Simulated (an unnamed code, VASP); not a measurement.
**Two plane-wave programs on CuO**

The input POSCAR:

```
CuO
1.0
    1.9909680000     -2.1535500000      0.0000000000
    1.9909680000      2.1535500000      0.0000000000
    0.0000000000      0.0000000000      5.1559280000
Cu O
2 2
Direct
    0.0000000000      0.5000000000      0.0000000000
    0.5000000000      0.0000000000      0.5000000000
    0.5000000000      0.5000000000      0.2500000000
    0.5000000000      0.5000000000      0.7500000000
```

Contents of INCAR.step1:

```
ALGO = Normal ; EDIFF = 1E-4
ENCUT = 520 ; GGA = PE
ISMEAR = 0 ; ISPIN = 2
LASPH = True ; LCHARG = False
LMAXMIX = 4 ; LREAL = False
LWAVE = True ; MAGMOM = 0.69 0.69 0.36 0.36
NBANDS = 29 ; NELM = 150
PREC = Accurate ; SIGMA = 0.4
```

Contents of INCAR.step2:

```
ALGO = Normal ; EDIFF = 1E-6
ENCUT = 520 ; ISIF = 2
ISMEAR = 0 ; ISPIN = 2
ISTART = 1 ; LASPH = True
LCHARG = False ; LMAXMIX = 4
LMIXTAU = True ; LORBIT = 11
LREAL = False ; LWAVE = False
MAGMOM = 0.69 0.69 0.36 0.36 ; METAGGA = R2SCAN
NBANDS = 29 ; NELM = 150
PREC = Accurate ; SIGMA = 0.4
```

KPOINTS

```
k-points
0
Gamma
  7 7 4
```

Input for the unnamed code:

```yaml
crystal:
  lattice:
    - [1.990968, -2.15355, 0.0]
    - [1.990968, 2.15355, 0.0]
    - [0.0, 0.0, 5.155928]
  atoms:
    - { symbol: Cu, position: [0.0, 0.5, 0.0], spin: 0.69 }
    - { symbol: Cu, position: [0.5, 0.0, 0.5], spin: 0.69 }
    - { symbol: O, position: [0.5, 0.5, 0.25], spin: 0.36 }
    - { symbol: O, position: [0.5, 0.5, 0.75], spin: 0.36 }
basis:
  ecutwfc: 500
kpoints:
  mp_grid: { grid: [7, 7, 4] }
hamiltonian:
  xc: r2scan
scf:
  occupations: { method: gaussian, width: 0.4 }
output:
  forces: true
  stress: true
  eigenvalues: true
  populations: true
magnetization:
  spin_polarized: true
```

Alike in both runs: task single point; functional r2SCAN; k mesh 7 × 7 × 4; occupations gaussian, width 0.4 eV; collinear spin.

|  | VASP | unnamed code |
| --- | --- | --- |
| version | VASP 6.6.1 | unnamed code |
| potentials or method | VASP PAW PBE potentials, release 64 (Cu, O) | scalar-relativistic, plane waves, PAW |
| plane-wave cutoff (eV) | 520 | 500 |
| valence electrons in the cell | 34 | 50 |

The unnamed code gave:

| Quantity | Value |
| --- | --- |
| gap on the k mesh at the Fermi level (eV) | none |
| pressure (GPa) | -4.2 |
| traceless stress, the component that is largest in VASP (GPa) | 0.23 |
| net moment per atom (μB) | 0.41 |
| size of the moment on the site where the two differ most (μB) | 0.56 |

Problem. What did VASP give for the same quantities?

Solution. gap on the k mesh at the Fermi level (eV): none; pressure (GPa): -3.9; traceless stress, the component that is largest in VASP (GPa): 0.59; net moment per atom (μB): 0.00; size of the moment on the site where the two differ most (μB): 0.00.

The net moments are unlike, so the other rows may belong to different states. VASP's potentials were made for PBE, not for r2SCAN. Site moments also hang on the region over which each program counts them. A gap of «none» marks a metal or a gap that the smearing closes. VASP's potentials hold 34 valence electrons a cell and the unnamed code's 50, so a difference there can come from the potentials and not from the codes. The unnamed code's warnings: stability check not made.

Time and hardware:

- unnamed code: 52 s of wall time on 1 thread of an Intel Xeon at 2.5 GHz (Skylake/Cascade Lake), started by `dft run input.yaml --threads 1 --pin off --max-ram 2560MiB --backend cpu --events-out ev --progress --plain --runs-dir out`.

Each time is that of a single run on a shared host, so it is rough. A time includes anything else that the run computed. The unnamed code was a development build. These times show the scale of the cost.
